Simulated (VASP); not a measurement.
# Al14GeN16 (a cell with a defect) in VASP: settings compared

Aim: see how the results for Al14GeN16 (a cell with a defect) move with the level of theory and the settings. Levels: PBE0, PBE. Tasks: single point.

Program: VASP 6.6.1. These are calculated values, not measurements. Logs are shortened: lines on timing, memory, paths and dates and some standing lists are left out, and cuts for length are marked.

### 1 The cell of the first run

The cell holds a defect, 31 atoms: a = 6.260 Å, b = 6.260 Å, c = 10.035 Å, α = 90.00°, β = 90.00°, γ = 120.00°.

### 2 Single point, PBE0

POSCAR

```
Al14GeN16
1.0
    6.2595139300      0.0000000600      0.0000000000
   -3.1297570200      5.4208980500      0.0000000000
    0.0000000000      0.0000000000     10.0348065100
Ge N Al
1 16 14
Direct
    0.3305020600      0.1694117400      0.2568559700
    0.3440251100      0.1559065900      0.4355908900
    0.1695395200      0.3303744900      0.1812008000
    0.3406010300      0.1593515900      0.9433354600
    0.1663307300      0.3335957100      0.7565461400
    0.3443645600      0.6874218800      0.4343528900
    0.1614687700      0.8330503900      0.1893085500
    0.3393298500      0.6798243700      0.9455968800
    0.1677704000      0.8348284200      0.6887565600
    0.8125063800      0.1555581200      0.4343580300
    0.6668661900      0.3384544800      0.1893102000
    0.8201366600      0.1606266400      0.9456137900
    0.6650903700      0.3321450200      0.6887606900
    0.8335889300      0.6663303700      0.4446616500
    0.6691359200      0.8307747100      0.1896664600
    0.8334483100      0.6664915800      0.9373523500
    0.6659454900      0.8339819500      0.6902413400
    0.3344025700      0.1655141000      0.7490556300
    0.1673368300      0.3326230000      0.9679099000
    0.3357515100      0.6642440700      0.2540768700
    0.1737042900      0.8307922600      0.4930829900
    0.3348343800      0.6697076200      0.7482951200
    0.1676310700      0.8345591800      0.9979843300
    0.8356578000      0.1641612400      0.2540806000
    0.6691310000      0.3262161900      0.4930894800
    0.8302169100      0.1650871200      0.7483031900
    0.6653898900      0.3323191500      0.9979904100
    0.8312703900      0.6686566900      0.2529209700
    0.6615087000      0.8384128400      0.4920595500
    0.8327602100      0.6671588400      0.7416102700
    0.6659830300      0.8339662200      1.0003011700
```

INCAR.step1

```
  PREC = Accurate
  ENCUT = 520
  EDIFF = 1E-5
  ISMEAR = -1
  SIGMA = 0.01
  LREAL = Auto
  LASPH = T
  NELM = 120
  ALGO = Normal
  ISIF = 2
  LWAVE = T
  NBANDS = 89
  GGA = PE
  NELECT = 138.0
  GGA_COMPAT = F
```

INCAR.step2

```
  PREC = Accurate
  ENCUT = 520
  EDIFF = 1E-6
  ISMEAR = -1
  SIGMA = 0.01
  LREAL = Auto
  LASPH = T
  NELM = 120
  ALGO = Normal
  ISIF = 2
  LWAVE = F
  LCHARG = T
  GGA = PE
  LHFCALC = T
  AEXX = 0.25
  PRECFOCK = Fast
  LELF = T
  LVHAR = T
  NBANDS = 89
  ISTART = 1
  NELECT = 138.0
  GGA_COMPAT = F
```

KPOINTS

```
Automatic mesh
0
Gamma
  1 1 1
```

Potentials or basis: VASP PAW PBE potentials, release 64 (Ge_d, N, Al).

Command:

```sh
$ cat potpaw_PBE.64/Ge_d/POTCAR potpaw_PBE.64/N/POTCAR potpaw_PBE.64/Al/POTCAR > POTCAR
$ cp INCAR.step1 INCAR
$ mpirun -np 1 vasp_gam > vasp.out
$ cp INCAR.step2 INCAR
$ mpirun -np 1 vasp_gam > vasp.out
```

OUTCAR:

```text
PREC = Accurate
   ENCUT = 520
   EDIFF = 1E-6
   ISMEAR = -1
   LREAL = Auto
   LASPH = T
   NELM = 120
   ISIF = 2
   GGA = PE
   LHFCALC = T
   AEXX = 0.25
   PRECFOCK = Fast
   ISTART = 1
   NELECT = 138.0

 ion  position               nearest neighbor table
   1  0.331  0.169  0.257-   2 1.80   3 1.90   7 1.95  11 1.95  21 3.00  25 3.00  20 3.08  24 3.08
                            28 3.13  28 3.13
   2  0.344  0.156  0.436-   1 1.80  25 1.86  21 1.86
   3  0.170  0.330  0.181-   1 1.90  20 1.95  24 1.95  19 2.14
   4  0.341  0.159  0.943-  27 1.85  23 1.85  19 1.89  18 1.95
   5  0.166  0.334  0.757-  18 1.82  22 1.82  26 1.82  19 2.12
   6  0.344  0.687  0.434-  21 1.80  20 1.81  29 1.81
   7  0.161  0.833  0.189-  28 1.90  23 1.92   1 1.95  20 1.97
   8  0.339  0.680  0.946-  23 1.85  31 1.85  19 1.90  22 1.98
   9  0.168  0.835  0.689-  30 1.89  18 1.89  22 1.90  21 1.96
  10  0.813  0.156  0.434-  25 1.80  24 1.81  29 1.81
  11  0.667  0.338  0.189-  28 1.90  27 1.92   1 1.95  24 1.97
  12  0.820  0.161  0.946-  27 1.85  31 1.85  19 1.90  26 1.98
  13  0.665  0.332  0.689-  30 1.89  18 1.89  26 1.90  25 1.96
  14  0.834  0.666  0.445-  21 1.91  25 1.91  28 1.92  29 1.93
  15  0.669  0.831  0.190-  28 1.87  31 1.90  20 1.92  24 1.92
  16  0.833  0.666  0.937-  27 1.91  23 1.91  31 1.92  30 1.96
  17  0.666  0.834  0.690-  30 1.88  26 1.89  22 1.89  29 1.99
  18  0.334  0.166  0.749-   5 1.82  13 1.89   9 1.89   4 1.95  19 2.85  23 3.08  27 3.08  22 3.10
                            26 3.10  30 3.13  30 3.13  25 3.15  21 3.15  26 3.15  22 3.15
  19  0.167  0.333  0.968-   4 1.89  12 1.90   8 1.90   5 2.12   3 2.14  18 2.85  22 2.86  26 2.86
                            27 3.13  23 3.13  31 3.15  31 3.15  23 3.16  27 3.16
  20  0.336  0.664  0.254-   6 1.81  15 1.92   3 1.95   7 1.97  29 2.97  21 2.99   1 3.08  28 3.09
                            31 3.11  24 3.13  24 3.13  23 3.16  28 3.17
  21  0.174  0.831  0.493-   6 1.80   2 1.86  14 1.91   9 1.96  20 2.99   1 3.00  29 3.03  28 3.04
                            22 3.10  25 3.10  30 3.10  18 3.15  25 3.16  29 3.23
  22  0.335  0.670  0.748-   5 1.82  17 1.89   9 1.90   8 1.98  19 2.86  23 3.09  21 3.10  26 3.10
                            31 3.10  18 3.10  29 3.12  30 3.13  30 3.14  18 3.15  26 3.16
  23  0.168  0.835  0.998-   4 1.85   8 1.85  16 1.91   7 1.92  18 3.08  22 3.09  27 3.12  31 3.12
                            19 3.13  31 3.14  28 3.14  27 3.14  30 3.15  19 3.16  20 3.16
  24  0.836  0.164  0.254-  10 1.81  15 1.92   3 1.95  11 1.97  29 2.97  25 2.99   1 3.08  28 3.09
                            31 3.11  20 3.13  20 3.13  27 3.16  28 3.17
  25  0.669  0.326  0.493-  10 1.80   2 1.86  14 1.91  13 1.96  24 2.99   1 3.00  29 3.03  28 3.04
                            26 3.10  21 3.10  30 3.10  18 3.15  21 3.16  29 3.23
  26  0.830  0.165  0.748-   5 1.82  17 1.89  13 1.90  12 1.98  19 2.86  27 3.09  25 3.10  22 3.10
                            31 3.10  18 3.10  29 3.12  30 3.13  30 3.14  18 3.15  22 3.16
  27  0.665  0.332  0.998-   4 1.85  12 1.85  16 1.91  11 1.92  18 3.08  26 3.09  23 3.12  31 3.12
                            19 3.13  31 3.14  28 3.14  23 3.14  30 3.15  19 3.16  24 3.16
  28  0.831  0.669  0.253-  15 1.87   7 1.90  11 1.90  14 1.92  29 3.02  21 3.04  25 3.04  24 3.09
[... 206 lines left out ...]
   ENCUT4O =  -1.0   cutoff for four orbital integrals eV
   NKREDX  =     1    reduce k-point grid by
   NKREDY  =     1    reduce k-point grid by
   NKREDZ  =     1    reduce k-point grid by
   AEXX    =    0.2500 exact exchange contribution
   HFSCREEN=    0.0000 screening length (either q_TF or 0.3 A-1)
   HFSCREENC=   0.0000 screening length for correlation (either q_TF or 0.3 A-1)
   ENCUTFOCK=  -1.0 apply spherical cutoff to Coloumb kernel
   IVDW    =     0    specifies the selected vdW correction
   LEPSILON=     F    determine dielectric tensor
   LRPA    =     F    only Hartree local field effects (RPA)
 non-spin polarized calculation
  energy-cutoff  :      520.00
  volume of cell :      340.50
 maximum number of plane-waves:      4582
 NGX is ok and might be reduce to    48
  NGX = 24; NGY = 24; NGZ = 40

 number of electron     137.9999994 magnetization

 Free energy of the ion-electron system (eV)
  ---------------------------------------------------
  ext. energy  EPLUGINS =         0.00000000
  ---------------------------------------------------
  free energy    TOTEN  =      -259.86959715 eV

  energy without entropy =     -259.86959715  energy(sigma->0) =     -259.86959715

 E-fermi :   6.5710     XC(G=0):  -8.4450

 val. band max:        6.2904559046   @ k =   0.0000   0.0000   0.0000
 cond. band min:       9.9199884246   @ k =   0.0000   0.0000   0.0000
 fundamental gap:      3.6295325199
 Fermi energy:         6.5709796510

 k-point     1 :       0.0000    0.0000    0.0000
  band No.  band energies     occupation
      1     -22.2578      2.00000
      2     -22.2366      2.00000
      3     -22.2010      2.00000
      4     -22.1298      2.00000
      5     -22.1114      2.00000
      6     -12.7865      2.00000
[... 73 lines left out ...]
     80      12.4166      0.00000
     81      12.8100      0.00000
 [bands above 81 left out]

------------------------ aborting loop because EDIFF is reached ----------------------------------------

  FORCE on cell =-STRESS in cart. coord.  units (eV):
  Direction    XX          YY          ZZ          XY          YZ          ZX
  --------------------------------------------------------------------------------------
  -------------------------------------------------------------------------------------
  Total       26.2444056     26.4324808     -7.2319573      0.1642309      0.0762078     -0.1325879
  in kB      123.4884865    124.3734419    -34.0287176      0.7727598      0.3585826     -0.6238694
  external PRESSURE =      71.2777369 kB  Pullay stress =       0.0000000 kB

 VOLUME and BASIS-vectors are now :
 -----------------------------------------------------------------------------
  energy-cutoff  :      520.00
  volume of cell :      340.50
      direct lattice vectors                 reciprocal lattice vectors
     6.259513930  0.000000060  0.000000000     0.159756813  0.092235641  0.000000000
    -3.129757020  5.420898050  0.000000000    -0.000000002  0.184471279  0.000000000
     0.000000000  0.000000000 10.034806510     0.000000000  0.000000000  0.099653142

 POSITION                                       TOTAL-FORCE (eV/Angst)
 -----------------------------------------------------------------------------------
      1.53856      0.91836      2.57750         0.031923     -0.017696      0.079643
      1.66548      0.84515      4.37107         0.143204     -0.083305     -0.413307
      0.02724      1.79093      1.81831         0.174068     -0.100289      0.201998
      1.63327      0.86383      9.46619         0.023822     -0.014164      0.015918
     -0.00292      1.80839      7.59179        -0.002066      0.001006      0.035664
      0.00409      3.72644      4.35865        -0.000183      0.181095     -0.128799
[... 23 lines left out ...]
      3.12463      3.61660      7.44192         0.002601     -0.002436     -0.018921
      1.55862      4.52085      0.00302        -0.043254      0.025046      0.002382
 -----------------------------------------------------------------------------------
    total drift:                                0.002711     -0.003411      0.021154

  FREE ENERGIE OF THE ION-ELECTRON SYSTEM (eV)
  ---------------------------------------------------
  free  energy   TOTEN  =      -259.8695971486 eV

  energy  without entropy=     -259.8695971486  energy(sigma->0) =     -259.86959715
```

OSZICAR.step1:

```text
N       E                     dE             d eps       ncg     rms          rms(c)
DAV:   1     0.134191462063E+04    0.13419E+04   -0.71600E+04   251   0.208E+03
DAV:   2     0.195642142681E+02   -0.13224E+04   -0.11929E+04   234   0.714E+02
DAV:   3    -0.230707780561E+03   -0.25027E+03   -0.24430E+03   203   0.184E+02
DAV:   4    -0.247486321914E+03   -0.16779E+02   -0.16670E+02   212   0.530E+01
DAV:   5    -0.248063872332E+03   -0.57755E+00   -0.57650E+00   220   0.100E+01    0.366E+01
DAV:   6    -0.202567099778E+03    0.45497E+02   -0.18620E+02   220   0.470E+01    0.126E+01
DAV:   7    -0.202681966648E+03   -0.11487E+00   -0.90838E+00   196   0.105E+01    0.882E+00
DAV:   8    -0.202531351364E+03    0.15062E+00   -0.87470E-01   244   0.429E+00    0.226E+00
DAV:   9    -0.202521196729E+03    0.10155E-01   -0.15238E-01   220   0.179E+00    0.749E-01
DAV:  10    -0.202525413784E+03   -0.42171E-02   -0.58187E-02   220   0.834E-01    0.450E-01
DAV:  11    -0.202527248508E+03   -0.18347E-02   -0.71708E-03   204   0.340E-01    0.191E-01
DAV:  12    -0.202528105196E+03   -0.85669E-03   -0.27418E-03   212   0.221E-01    0.475E-02
DAV:  13    -0.202528144617E+03   -0.39421E-04   -0.40816E-04   252   0.891E-02    0.311E-02
DAV:  14    -0.202528151054E+03   -0.64371E-05   -0.37619E-05   180   0.265E-02
   1 F= -.20252815E+03 E0= -.20252815E+03  d E =-.592500E-14
```

Run time: 3.5 min. Hardware: 1 thread of Intel Xeon 8481C, shared host; peak memory 0.49 GiB.

Results:

```yaml
Free_energy: -259.8696 eV
Largest_force: 0.445 eV/Å
```

Forces on the atoms (eV/Å):
```
Ge   0.032 -0.018  0.080
N    0.143 -0.083 -0.413
N    0.174 -0.100  0.202
N    0.024 -0.014  0.016
N   -0.002  0.001  0.036
N    0.000  0.181 -0.129
N   -0.007  0.236  0.070
N    0.000  0.032  0.003
N    0.007 -0.013  0.065
N   -0.157 -0.090 -0.129
N   -0.207 -0.112  0.071
N   -0.028 -0.017  0.002
N    0.016  0.001  0.065
N    0.007 -0.004 -0.105
N    0.022 -0.012 -0.027
N   -0.002  0.001  0.042
N   -0.004  0.002  0.052
Al  -0.054  0.032  0.020
Al  -0.012  0.007 -0.116
Al   0.016  0.006  0.108
Al   0.049  0.056 -0.041
Al  -0.001 -0.066  0.053
Al   0.044  0.014 -0.013
Al   0.004 -0.017  0.107
Al  -0.024 -0.071 -0.041
Al   0.057  0.034  0.053
Al   0.010 -0.045 -0.014
Al  -0.012  0.007  0.048
Al  -0.053  0.030 -0.046
Al   0.003 -0.002 -0.019
Al  -0.043  0.025  0.002
```

Caveat: the k points lie up to 1.16 Å⁻¹ apart, too coarse for converged energies, forces and pressures; the cell carries a net charge on a neutralising background, which shifts energy and pressure; the cell is charged against a uniform background, so pressure and absolute levels hang on convention; the PAW data sets were made with another functional, which shifts forces and pressure a little.

### 3 Single point, PBE

INCAR

```
SYSTEM = Al14GeN16
PREC = Accurate
ENCUT = 520
EDIFF = 1E-6
ISMEAR = -1
SIGMA = 0.01
LREAL = Auto
LASPH = .True.
NELM = 120
ALGO = Normal
ISIF = 2
LWAVE = .False.
LCHARG = .True.
GGA = PE
LELF = .True.
LVHAR = .True.
NELECT = 138.0
NBANDS = 89
GGA_COMPAT = .False.
```

KPOINTS

```
Automatic mesh
0
Gamma
  1 1 1
  0 0 0
```

POSCAR

```
Al14GeN16
1.0
    6.2595139300      0.0000000600      0.0000000000
   -3.1297570200      5.4208980500      0.0000000000
    0.0000000000      0.0000000000     10.0348065100
Ge N Al
1 16 14
Direct
    0.3305021327      0.1694117786      0.2568559740
    0.3440250973      0.1559066361      0.4355908602
    0.1695394623      0.3303744091      0.1812008032
    0.3406010321      0.1593516372      0.9433354784
    0.1663306973      0.3335956466      0.7565461270
    0.3443645158      0.6874218893      0.4343528693
    0.1614687940      0.8330503449      0.1893085829
    0.3393299122      0.6798244397      0.9455969072
    0.1677704141      0.8348284635      0.6887565787
    0.8125064206      0.1555581646      0.4343580512
    0.6668661777      0.3384544301      0.1893101773
    0.8201366098      0.1606266974      0.9456137486
    0.6650903031      0.3321449589      0.6887606645
    0.8335888666      0.6663303601      0.4446616879
    0.6691359746      0.8307747016      0.1896664373
    0.8334483771      0.6664915880      0.9373523038
    0.6659454413      0.8339819193      0.6902413109
    0.3344026217      0.1655140849      0.7490555989
    0.1673367869      0.3326229295      0.9679099433
    0.3357515186      0.6642439955      0.2540768472
    0.1737043534      0.8307922318      0.4930829503
    0.3348343485      0.6697076659      0.7482951458
    0.1676311171      0.8345591354      0.9979843647
    0.8356577880      0.1641611670      0.2540806340
    0.6691309585      0.3262162364      0.4930895274
    0.8302169057      0.1650870284      0.7483032177
    0.6653898501      0.3323190998      0.9979904436
    0.8312704700      0.6686567275      0.2529209704
    0.6615086677      0.8384129195      0.4920595126
    0.8327601889      0.6671588207      0.7416103133
    0.6659829722      0.8339662392      1.0003012006
```

Potentials or basis: VASP PAW PBE potentials, release 64 (Ge_d, N, Al).

Command:

```sh
$ cat potpaw_PBE.64/Ge_d/POTCAR potpaw_PBE.64/N/POTCAR potpaw_PBE.64/Al/POTCAR > POTCAR
$ mpirun -np 1 vasp_gam > vasp.out
```

It used 70 s of CPU time on 1 thread of Intel(R) Xeon(R) Processor (Emerald Rapids) (shared host).

Results (log left out):

| Property | Result |
| --- | --- |
| Free energy | -202.5282 eV |
| Largest force | 0.042 eV/Å |

Forces in eV/Å, atoms in the order of the input:
```
Ge  -0.002  0.002  0.042
N    0.001 -0.001 -0.036
N    0.002 -0.001  0.002
N   -0.001  0.000  0.000
N   -0.003  0.002 -0.003
N    0.003  0.004  0.006
N    0.000 -0.002 -0.002
N    0.001 -0.001  0.001
N    0.002  0.000 -0.001
N   -0.002 -0.005  0.005
N    0.002  0.002 -0.002
N    0.001 -0.001  0.000
N    0.002 -0.001 -0.001
N   -0.001  0.001  0.011
N   -0.001  0.001 -0.006
N   -0.002  0.001  0.005
N    0.000  0.000 -0.004
Al   0.000  0.001 -0.001
Al  -0.001  0.000 -0.007
Al   0.006  0.000 -0.010
Al  -0.004  0.009  0.006
Al   0.000 -0.002 -0.002
Al   0.003  0.000 -0.001
Al   0.004 -0.006 -0.011
Al  -0.010 -0.001  0.006
Al   0.002  0.002 -0.002
Al   0.001 -0.002 -0.001
Al   0.001 -0.001  0.001
Al   0.002 -0.002  0.007
Al   0.000 -0.001  0.001
Al  -0.004  0.002 -0.001
```

Levels at points of the mesh, in eV from the Fermi level:
| k point | band 67 | band 68 | band 69 | band 70 | band 71 | band 72 |
| --- | --- | --- | --- | --- | --- | --- |
| (0.00, 0.00, 0.00) | -2.11 | -0.69 | -0.32 | 0.99 | 2.00 | 2.52 |

Caveat: the k points lie up to 1.16 Å⁻¹ apart, too coarse for converged energies, forces and pressures; the cell carries a net charge on a neutralising background, which shifts energy and pressure; the cell is charged against a uniform background, so pressure and absolute levels hang on convention.
